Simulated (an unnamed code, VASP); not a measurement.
Two plane-wave programs on TiO2

```
Ti O
1.0
     4.54535    0.00000    0.00000
     0.00000    5.51962    0.00000
     0.00000    0.00000    4.90920
Ti O
4 8
Cartesian
  2.2727 3.7147 3.6819
  0.0000 4.5648 1.2273
  2.2727 1.8050 1.2273
  0.0000 0.9548 3.6819
  3.3115 3.4126 0.3994
  1.0388 4.8668 4.5098
  3.5065 4.8668 2.8540
  1.2338 3.4126 2.0552
  3.3115 2.1070 2.8540
  1.0388 0.6528 2.0552
  3.5065 0.6528 0.3994
  1.2338 2.1070 4.5098
```

Alike in both runs: task electric field gradients; functional PBE; k mesh 5 × 4 × 4; occupations fermi-dirac, width 0.025 eV; no spin polarisation.

```csv
,VASP,unnamed code
version,VASP 6.6.1,unnamed code
potentials or method,"VASP PAW PBE potentials, release 64 (Ti_sv, O)","plane-wave PAW, scalar-relativistic"
plane-wave cutoff (eV),520,420
valence electrons in the cell,96,96
```

VASP gave:

```
gap on the k mesh at the Fermi level (eV)            : 2.60
pressure (GPa)                                       : 4.8
rms of the force components (eV/Å)                   : 0.036
size of Vzz on the site where it differs most (V/Å²) : 25.8
```

**Question.** Estimate the unnamed code's values.

**Answer.** gap on the k mesh at the Fermi level (eV): 2.62; pressure (GPa): 4.1; rms of the force components (eV/Å): 0.049; size of Vzz on the site where it differs most (V/Å²): 27.4.

Atom by atom the forces differ by 0.016 eV/Å (rms over components).

How long it took:

- unnamed code: 12 s of wall time on 1 thread (processor not recorded), started by `dft run input.yaml --threads 1 --pin off --max-ram 2560MiB --backend cpu --events-out ev --progress --plain --runs-dir out`.

Each run was timed once on a shared host, so it is rough. A time includes anything else that the run computed. The unnamed code was a development build.
